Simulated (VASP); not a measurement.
# MgSe (P6_3mc) in VASP: a series of runs

MgSe is run at these levels: LDA; tasks: single point.

All numbers are computed with VASP 6.6.1; they aren't measurements. Logs are shortened: lines on timing, memory, paths and dates and some standing lists are left out, and cuts for length are marked.

## Step 1: The cell of the first run

The structure is hexagonal, space group P6_3mc (No. 186). The conventional cell has a = 4.171 Å, b = 4.171 Å, c = 6.717 Å, α = 90.00°, β = 90.00°, γ = 120.00°. Within 3.4 Å of Mg (site symmetry 3m) lie 4 Se at 2.54 to 2.55 Å. Within 3.4 Å of Se (site symmetry 3m) lie 4 Mg at 2.54 to 2.55 Å.

## Step 2: Single point, LDA

Input file INCAR:

```
SYSTEM = MgSe
PREC     = Accurate       ! precision mode
ENCUT    = 600            ! plane-wave cutoff, eV
EDIFF    = 1E-6           ! SCF threshold, eV
ISMEAR   = 0              ! smearing method
SIGMA    = 0.05           ! smearing width, eV
LREAL    = .False.        ! projectors in reciprocal space
LASPH    = .True.         ! aspherical terms in the spheres
NELM     = 120            ! most SCF steps
ALGO     = Normal         ! electronic algorithm
ISIF     = 2              ! what is computed and relaxed
LWAVE    = .False.        ! write WAVECAR
LCHARG   = .True.         ! write CHGCAR
GGA      = CA             ! functional
LELF     = .True.         ! ELF
LVHAR    = .True.       
NBANDS   = 16             ! bands
GGA_COMPAT= .False.
```

Input file KPOINTS:

```
Automatic mesh
0
Gamma
  6 6 4
  0 0 0
```

Input file POSCAR:

```
MgSe
1.0
    4.1708855017      0.0000000000      0.0000000000
   -2.0854427509      3.6120928007      0.0000000000
    0.0000000000      0.0000000000      6.7174654029
Mg Se
2 2
Direct
    0.6666666667      0.3333333333      0.4978803711
    0.3333333333      0.6666666667      0.9978803711
    0.6666666667      0.3333333333      0.8771196289
    0.3333333333      0.6666666667      0.3771196289
```

Potentials or basis: VASP PAW LDA potentials, release 64 (Mg, Se).

Launch:

```
cat potpaw_LDA.64/Mg/POTCAR potpaw_LDA.64/Se/POTCAR > POTCAR
mpirun -np 1 vasp_std > vasp.out
```

OUTCAR:

```text
SYSTEM = MgSe
   PREC = Accurate
   ENCUT = 600
   EDIFF = 1E-6
   ISMEAR = 0
   LREAL = .False.
   LASPH = .True.
   NELM = 120
   ISIF = 2
   GGA = CA

 ion  position               nearest neighbor table
   1  0.667  0.333  0.498-   4 2.54   4 2.54   4 2.54   3 2.55
   2  0.333  0.667  0.998-   3 2.54   3 2.54   3 2.54   4 2.55
   3  0.667  0.333  0.877-   2 2.54   2 2.54   2 2.54   1 2.55
   4  0.333  0.667  0.377-   1 2.54   1 2.54   1 2.54   2 2.55

  LATTYP: Found a hexagonal cell.
 ALAT       =     4.1708855017
 C/A-ratio  =     1.6105609708

  Lattice vectors:

 A1 = (   4.1708855017,   0.0000000000,   0.0000000000)
 A2 = (  -2.0854427509,   3.6120928007,   0.0000000000)
 A3 = (   0.0000000000,   0.0000000000,   6.7174654029)

Analysis of symmetry for initial positions (statically):
=====================================================================
 Subroutine PRICEL returns:
 Original cell was already a primitive cell.

 Routine SETGRP: Setting up the symmetry group for a
 hexagonal supercell.

 Subroutine GETGRP returns: Found 12 space group operations
 (whereof  6 operations were pure point group operations)
 out of a pool of 24 trial point group operations.

The static configuration has the point symmetry C_3v.
 The point group associated with its full space group is C_6v.

Analysis of symmetry for dynamics (positions and initial velocities):
=====================================================================
 Subroutine PRICEL returns:
 Original cell was already a primitive cell.

 Routine SETGRP: Setting up the symmetry group for a
 hexagonal supercell.

 Subroutine GETGRP returns: Found 12 space group operations
 (whereof  6 operations were pure point group operations)
 out of a pool of 24 trial point group operations.

The dynamic configuration has the point symmetry C_3v.
 The point group associated with its full space group is C_6v.

 Subroutine INISYM returns: Found 12 space group operations
 (whereof  6 operations are pure point group operations),
 and found     1 'primitive' translations

----------------------------------------------------------------------------------------

                                     Primitive cell

  volume of cell :     101.2028

  direct lattice vectors                    reciprocal lattice vectors
     4.170885502  0.000000000  0.000000000     0.239757241  0.138423908  0.000000000
    -2.085442751  3.612092801  0.000000000     0.000000000  0.276847815  0.000000000
     0.000000000  0.000000000  6.717465403     0.000000000  0.000000000  0.148865672

  length of vectors
     4.170885502  4.170885502  6.717465403     0.276847815  0.276847815  0.148865672

  position of ions in fractional coordinates (direct lattice)
     0.666666667  0.333333333  0.497880371
     0.333333333  0.666666667  0.997880371
     0.666666667  0.333333333  0.877119629
     0.333333333  0.666666667  0.377119629

  ion indices of the primitive-cell ions
   primitive index   ion index
                 1           1
                 2           2
                 3           3
                 4           4

----------------------------------------------------------------------------------------

 KPOINTS: Automatic mesh

Automatic generation of k-mesh.
 Grid dimensions read from file:
 generate k-points for:    6    6    4

 Generating k-lattice:

  Cartesian coordinates                     Fractional coordinates (reciprocal lattice)
     0.039959540  0.023070651  0.000000000     0.166666667  0.000000000  0.000000000
     0.000000000  0.046141303  0.000000000     0.000000000  0.166666667  0.000000000
     0.000000000  0.000000000  0.037216418     0.000000000  0.000000000  0.250000000

  Length of vectors
     0.046141303  0.046141303  0.037216418

  Shift w.r.t. Gamma in fractional coordinates (k-lattice)
     0.000000000  0.000000000  0.000000000

 Subroutine IBZKPT returns following result:
 ===========================================

 Found     21 irreducible k-points:

 Following reciprocal coordinates:
            Coordinates               Weight
  0.000000  0.000000  0.000000      1.000000
  0.166667  0.000000  0.000000      6.000000
  0.333333  0.000000  0.000000      6.000000
  0.500000  0.000000  0.000000      3.000000
  0.166667  0.166667  0.000000      6.000000
  0.333333  0.166667  0.000000     12.000000
[... 13 lines left out ...]
  0.333333  0.166667  0.500000     12.000000
  0.333333  0.333333  0.500000      2.000000
   k-points           NKPTS =     21   k-points in BZ     NKDIM =     21   number of bands    NBANDS=     16
   number of dos      NEDOS =    301   number of ions     NIONS =      4
   total plane-waves  NPLWV =  69984
   dimension x,y,z NGX =    36 NGY =   36 NGZ =   54
   dimension x,y,z NGXF=    72 NGYF=   72 NGZF=  108
   ions per type =               2   2
   NGX,Y,Z   is equivalent  to a cutoff of  14.35, 14.35, 13.36 a.u.
   NGXF,Y,Z  is equivalent  to a cutoff of  28.70, 28.70, 26.73 a.u.
 SYSTEM =  MgSe
   PREC   = accura    normal or accurate (medium, high low for compatibility)
   ISTART =      0    job   : 0-new  1-cont  2-samecut
   ICHARG =      2    charge: 1-file 2-atom 10-const
   ISPIN  =      1    spin polarized calculation?
   LNONCOLLINEAR =      F non collinear calculations
   LSORBIT =      F    spin-orbit coupling
   LASPH  =      T    aspherical Exc in radial PAW
   ENCUT  =  600.0 eV  44.10 Ry    6.64 a.u.   8.33  8.33 13.42*2*pi/ulx,y,z
   NELM   =    120;   NELMIN=  2; NELMDL= -5     # of ELM steps
   EDIFF  = 0.1E-05   stopping-criterion for ELM
   LREAL  =      F    real-space projection
   EDIFFG = 0.1E-04   stopping-criterion for IOM
   NSW    =      0    number of steps for IOM
   IBRION =     -1    ionic relax: 0-MD 1-quasi-New 2-CG
   NFREE  =      0    steps in history (QN), initial steepest desc. (CG)
   ISIF   =      2    stress and relaxation
   ISYM   =      2    0-nonsym 1-usesym 2-fastsym
   POTIM  = 0.5000    time-step for ionic-motion
   TEBEG  =    0.0;   TEEND  =   0.0 temperature during run
   PSTRESS=    0.0 pullay stress
   NELECT =      16.0000    total number of electrons
   NUPDOWN=      -1.0000    fix difference up-down
   EMIN   =  10.00;   EMAX   =-10.00  energy-range for DOS
   EFERMI =   0.00;   METHOD = LEGACY
   ISMEAR =     0;   SIGMA  =   0.05  broadening in eV -4-tet -1-fermi 0-gaus
   EFERMI_NEDOS =   21; number of points for ismear=-14 and -15
   IALGO  =     38    algorithm
   IMIX   =      4    mixing-type and parameters
     AMIX     =   0.40;   BMIX     =  1.00
     AMIX_MAG =   1.60;   BMIX_MAG =  1.00
  volume/ion in A,a.u.               =      25.30       170.74
  Fermi-wavevector in a.u.,A,eV,Ry     =   0.885219  1.672821 10.661693  0.783612
  Thomas-Fermi vector in A             =   2.006223
   LORBIT       =      0    0 simple, 1 ext, 2 COOP (PROOUT), +10 PAW based schemes
   GGA     = CA    functional components
   LHFCALC =     F    Hartree Fock is set to
   AEXX    =    0.0000 exact exchange contribution
   IVDW    =     0    specifies the selected vdW correction
   LEPSILON=     F    determine dielectric tensor
   LRPA    =     F    only Hartree local field effects (RPA)
 non-spin polarized calculation
 Gauss-broadening in eV      SIGMA  =   0.05
  energy-cutoff  :      600.00
  volume of cell :      101.20
 maximum number of plane-waves:      3408
 NGX is ok and might be reduce to    36
   NGX = 17   NGY = 17   NGZ = 27

 number of electron      15.9999999 magnetization

 Free energy of the ion-electron system (eV)
  ---------------------------------------------------
  ext. energy  EPLUGINS =         0.00000000
  ---------------------------------------------------
  free energy    TOTEN  =       -16.96263716 eV

  energy without entropy =      -16.96263716  energy(sigma->0) =      -16.96263716

 E-fermi :   1.1190     XC(G=0):  -8.6536

 val. band max:        0.8822875119   @ k =   0.0000   0.0000   0.0000
 cond. band min:       3.4501576090   @ k =   0.0000   0.0000   0.0000
 fundamental gap:      2.5678700971
 Fermi energy:         1.1190284512

 k-point     1 :       0.0000    0.0000    0.0000
  band No.  band energies     occupation
      1     -10.9718      2.00000
      2     -10.3306      2.00000
      3      -2.5791      2.00000
      4       0.3303      2.00000
      5       0.3303      2.00000
      6       0.7987      2.00000
[... 8 lines left out ...]
     15       8.6673      0.00000
     16       9.5790      0.00000

 k-point     2 :       0.1667    0.0000    0.0000
  band No.  band energies     occupation
      1     -10.8504      2.00000
      2     -10.2706      2.00000
      3      -2.3667      2.00000
      4      -0.5540      2.00000
      5      -0.1608      2.00000
      6       0.0947      2.00000
[... 8 lines left out ...]
     15       8.6862      0.00000
     16       9.0128      0.00000

 k-point     3 :       0.3333    0.0000    0.0000
  band No.  band energies     occupation
      1     -10.5638      2.00000
      2     -10.1689      2.00000
      3      -1.9698      2.00000
      4      -1.6356      2.00000
      5      -1.2912      2.00000
      6      -0.2715      2.00000
[... 8 lines left out ...]
     15       8.9770      0.00000
     16      10.3083      0.00000

 k-point     4 :       0.5000    0.0000    0.0000
  band No.  band energies     occupation
      1     -10.3690      2.00000
      2     -10.1547      2.00000
      3      -2.3573      2.00000
      4      -1.7988      2.00000
      5      -1.1758      2.00000
      6      -0.4253      2.00000
[... 8 lines left out ...]
     15       9.2400      0.00000
     16      10.8650      0.00000

 k-point     5 :       0.1667    0.1667    0.0000
  band No.  band energies     occupation
      1     -10.6443      2.00000
      2     -10.1895      2.00000
      3      -1.9930      2.00000
      4      -1.2304      2.00000
      5      -1.2028      2.00000
      6      -0.2626      2.00000
[... 8 lines left out ...]
     15       9.2788      0.00000
     16       9.3121      0.00000

 k-point     6 :       0.3333    0.1667    0.0000
  band No.  band energies     occupation
      1     -10.3773      2.00000
      2     -10.1485      2.00000
      3      -2.0789      2.00000
      4      -1.6804      2.00000
      5      -1.2015      2.00000
      6      -0.8502      2.00000
[... 8 lines left out ...]
     15       9.1529      0.00000
     16      10.2250      0.00000
[... 210 lines left out ...]
 k-point    18 :       0.5000    0.0000    0.5000
  band No.  band energies     occupation
      1     -10.2600      2.00000
      2     -10.2600      2.00000
      3      -2.4543      2.00000
      4      -2.4543      2.00000
      5      -0.0515      2.00000
      6      -0.0515      2.00000
[... 8 lines left out ...]
     15       9.7742      0.00000
     16       9.7742      0.00000

 k-point    19 :       0.1667    0.1667    0.5000
  band No.  band energies     occupation
      1     -10.4266      2.00000
      2     -10.4266      2.00000
      3      -1.7975      2.00000
      4      -1.7975      2.00000
      5      -0.2257      2.00000
      6      -0.2257      2.00000
[... 8 lines left out ...]
     15       9.1243      0.00000
     16       9.1243      0.00000

 k-point    20 :       0.3333    0.1667    0.5000
  band No.  band energies     occupation
      1     -10.2616      2.00000
      2     -10.2616      2.00000
      3      -2.2543      2.00000
      4      -2.2543      2.00000
      5      -0.6646      2.00000
      6      -0.6646      2.00000
[... 8 lines left out ...]
     15       9.6729      0.00000
     16       9.6729      0.00000

 k-point    21 :       0.3333    0.3333    0.5000
  band No.  band energies     occupation
      1     -10.2049      2.00000
      2     -10.2049      2.00000
      3      -2.1493      2.00000
      4      -2.1493      2.00000
      5      -1.2497      2.00000
      6      -1.2497      2.00000
[... 8 lines left out ...]
     15       9.5816      0.00000
     16       9.5816      0.00000

------------------------ aborting loop because EDIFF is reached ----------------------------------------

  FORCE on cell =-STRESS in cart. coord.  units (eV):
  Direction    XX          YY          ZZ          XY          YZ          ZX
  --------------------------------------------------------------------------------------
  -------------------------------------------------------------------------------------
  Total       -0.0788661     -0.0788661     -0.0912085      0.0000000      0.0000000      0.0000000
  in kB       -1.2485569     -1.2485569     -1.4439538      0.0000000      0.0000000      0.0000000
  external PRESSURE =      -1.3136892 kB  Pullay stress =       0.0000000 kB

 VOLUME and BASIS-vectors are now :
 -----------------------------------------------------------------------------
  energy-cutoff  :      600.00
  volume of cell :      101.20
      direct lattice vectors                 reciprocal lattice vectors
     4.170885502  0.000000000  0.000000000     0.239757241  0.138423908  0.000000000
    -2.085442751  3.612092801  0.000000000     0.000000000  0.276847815  0.000000000
     0.000000000  0.000000000  6.717465403     0.000000000  0.000000000  0.148865672

 POSITION                                       TOTAL-FORCE (eV/Angst)
 -----------------------------------------------------------------------------------
      2.08544      1.20403      3.34449         0.000000      0.000000     -0.001936
     -0.00000      2.40806      6.70323         0.000000     -0.000000     -0.001936
      2.08544      1.20403      5.89202         0.000000      0.000000      0.001936
     -0.00000      2.40806      2.53329        -0.000000     -0.000000      0.001936
 -----------------------------------------------------------------------------------
    total drift:                               -0.000000      0.000000      0.000901

  FREE ENERGIE OF THE ION-ELECTRON SYSTEM (eV)
  ---------------------------------------------------
  free  energy   TOTEN  =       -16.9626371556 eV

  energy  without entropy=      -16.9626371556  energy(sigma->0) =      -16.96263716
```

Wall time 23 s (1 thread of Intel Xeon Platinum 8375C at 2.90GHz (Ice Lake), shared host); peak memory 0.21 GiB.

What came out:

- Free energy: -16.9626 eV
- Pressure: -0.1 GPa
- Band gap on the k mesh: 2.57 eV

## Step 3: Single point, LDA

Input file INCAR:

```
PREC = Accurate
ENCUT = 600
EDIFF = 1E-6
ISMEAR = 1
SIGMA = 0.05
LREAL = F
LASPH = T
NELM = 120
ALGO = Normal
ISIF = 2
LWAVE = F
LCHARG = T
LELF = T
LVHAR = T
NBANDS = 16
GGA_COMPAT = F
```

Input file KPOINTS:

```
regular mesh
0
Gamma
  6 6 4
```

Input file POSCAR:

```
MgSe
1.0
    4.1344644142      0.0000000000      0.0000000000
   -2.0672322071      3.5805512138      0.0000000000
    0.0000000000      0.0000000000      6.8363369089
Mg Se
2 2
Direct
    0.6666666667      0.3333333333      0.4827407323
    0.3333333333      0.6666666667      0.9827407323
    0.6666666667      0.3333333333      0.8771196289
    0.3333333333      0.6666666667      0.3771196289
```

Potentials or basis: VASP PAW LDA potentials, release 64 (Mg, Se).

Launch:

```
cat potpaw_LDA.64/Mg/POTCAR potpaw_LDA.64/Se/POTCAR > POTCAR
mpirun -np 1 vasp_std > vasp.out
```

Run time: 25 s. Hardware: 1 thread of Intel Xeon Platinum 8375C at 2.90GHz (Ice Lake), shared host; peak memory 0.21 GiB.

Results (log left out):

```yaml
Free_energy: -16.8721 eV
Pressure: 0.3 GPa
Largest_force: 0.539 eV/Å
Band_gap_on_the_k_mesh: 2.47 eV
```

Forces on the atoms (eV/Å):
```
Mg   0.000  0.000  0.539
Mg   0.000  0.000  0.539
Se   0.000  0.000 -0.539
Se   0.000  0.000 -0.539
```

Stress tensor (GPa, compression positive):
```
 2.03  0.00  0.00
 0.00  2.03  0.00
 0.00  0.00 -3.10
```

Levels at points of the mesh, in eV from the valence-band top:
```tsv
k point	band 6	band 7	band 8	band 9	band 10	band 11
(0.00, 0.00, 0.00)	-0.23	-0.23	0.00	2.47	3.80	6.69
(0.50, 0.00, 0.00)	-1.40	-0.99	-0.66	3.94	4.41	4.96
(0.00, 0.00, 0.50)	-0.44	-0.44	-0.44	4.06	4.06	6.80
(0.50, 0.00, 0.50)	-1.06	-0.94	-0.94	3.80	3.80	5.27
```

Caveat: the stress differs along the axes, from -3 to 2 GPa.

## Step 4: Single point, LDA

Changes to INCAR since step 3:

```diff
@@ -3,3 +3,3 @@
 EDIFF = 1E-6
-ISMEAR = 1
+ISMEAR = 0
 SIGMA = 0.05
```

Input file KPOINTS:

```
Automatic mesh
0
Gamma
  6 6 4
```

Input file POSCAR:

```
MgSe
1.0
    4.2884521080      0.0000000000      0.0000000000
   -2.1442260540      3.7139084684      0.0000000000
    0.0000000000      0.0000000000      6.3541994884
Mg Se
2 2
Direct
    0.6666666667      0.3333333333      0.4676159800
    0.3333333333      0.6666666667      0.9676159800
    0.6666666667      0.3333333333      0.8771196289
    0.3333333333      0.6666666667      0.3771196289
```

Launch:

```
cat potpaw_LDA.64/Mg/POTCAR potpaw_LDA.64/Se/POTCAR > POTCAR
mpirun -np 1 vasp_std > vasp.out
```

Run time: 28 s. Hardware: 1 thread of Intel Xeon Platinum 8375C at 2.90GHz (Ice Lake), shared host; peak memory 0.22 GiB.

It converged, with:

- Free energy: -16.9075 eV
- Pressure: -0.7 GPa
- Largest force: 0.200 eV/Å
- Band gap on the k mesh: 2.11 eV

Forces in eV/Å, atoms in the order of the input:
```
Mg   0.000  0.000  0.200
Mg   0.000  0.000  0.200
Se   0.000  0.000 -0.200
Se   0.000  0.000 -0.200
```

Stress tensor (GPa, compression positive):
```
-0.79  0.00  0.00
 0.00 -0.79  0.00
 0.00  0.00 -0.50
```

Levels at points of the mesh, in eV from the valence-band top:
```csv
k point,band 4,band 5,band 6,band 7,band 8,band 9,band 10,band 11,band 12,band 13
"(0.00, 0.00, 0.00)",-1.29,-1.29,-0.65,-0.65,0.00,2.11,2.90,5.91,5.91,7.13
"(0.50, 0.00, 0.00)",-3.00,-2.38,-1.99,-1.31,-0.92,3.26,4.19,5.03,6.33,7.55
"(0.00, 0.00, 0.50)",-2.31,-0.98,-0.98,-0.98,-0.98,3.55,3.55,6.09,6.09,6.09
"(0.50, 0.00, 0.50)",-3.81,-1.52,-1.52,-1.03,-1.03,3.58,3.58,5.14,5.14,8.29
```

## Step 5: Overview

```csv
cell,smearing,gap on the mesh (eV),pressure (GPa),largest force (eV/Å)
"a = 4.171, b = 4.171, c = 6.717 Å, angles 90.0, 90.0, 120.0°, 4 atoms, atomic positions A",gaussian 0.05 eV,2.57,-0.1,-
"a = 4.134, b = 4.134, c = 6.836 Å, angles 90.0, 90.0, 120.0°, 4 atoms, atomic positions B",methfessel-paxton 0.05 eV,2.47,0.3,0.54
"a = 4.288, b = 4.288, c = 6.354 Å, angles 90.0, 90.0, 120.0°, 4 atoms, atomic positions C",gaussian 0.05 eV,2.11,-0.7,0.20
```

Alike in all rows: task single point; level LDA; potentials or basis VASP PAW LDA potentials, release 64 (Mg, Se); no spin polarisation; k mesh 6 × 6 × 4; cutoff (eV) 600.

Caveats: the stress differs along the axes, from -3 to 2 GPa (at least some runs).

Absolute energies hang on the potentials; compare differences alone.
